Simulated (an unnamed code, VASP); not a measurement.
Cu in VASP and in the unnamed code

```
CELL_PARAMETERS angstrom
-1.42740 1.42740 1.34108
1.42740 -1.42740 1.34108
2.85479 2.85479 0.00000
ATOMIC_POSITIONS crystal
Cu 0.07765 0.92235 0.00000
Cu 0.42235 0.57765 0.50000
```

Change from the starting cell: mode 1 frozen in at -0.314 Å and mode 5 at +0.000 Å (largest displacements).

Alike in both runs: task single point; functional LDA; k mesh 20 × 20 × 12; occupations gaussian, width 0.15 eV; no spin polarisation.

|  | VASP | unnamed code |
| --- | --- | --- |
| version | VASP 6.6.1 | unnamed code |
| potentials or method | VASP PAW LDA potentials, release 64 (Cu), cutoff 520 eV | scalar-relativistic, plane waves, PAW |
| valence electrons in the cell | 22 | 38 |

The unnamed code gave:

```
gap on the k mesh at the Fermi level (eV)                     : none
pressure (GPa)                                                : 0.8
traceless stress, the component that is largest in VASP (GPa) : -5.74
rms of the force components (eV/Å)                            : 0.118
```

Question: Estimate VASP's values.

Answer: gap on the k mesh at the Fermi level (eV): none; pressure (GPa): 1.4; traceless stress, the component that is largest in VASP (GPa): -5.77; rms of the force components (eV/Å): 0.120.

LDA's correlation is that of Perdew and Zunger in VASP and of Perdew and Wang (1992) in the unnamed code. Atom by atom the forces differ by 0.002 eV/Å (rms over components). A gap of «none» marks a metal or a gap that the smearing closes. VASP's potentials hold 22 valence electrons a cell and the unnamed code's 38, so a difference there can come from the potentials and not from the codes.

Time and hardware:

- unnamed code: 16 s of wall time on 2 threads of an Arm Neoverse V1, started by `dft run input.yaml --threads 2 --pin off --max-ram 4096MiB --backend cpu --events-out ev --progress --plain --runs-dir out`.

Each time is that of a single run on a host shared with other jobs, which can slow it. A run may also have computed things that aren't shown. The unnamed code was a development build.
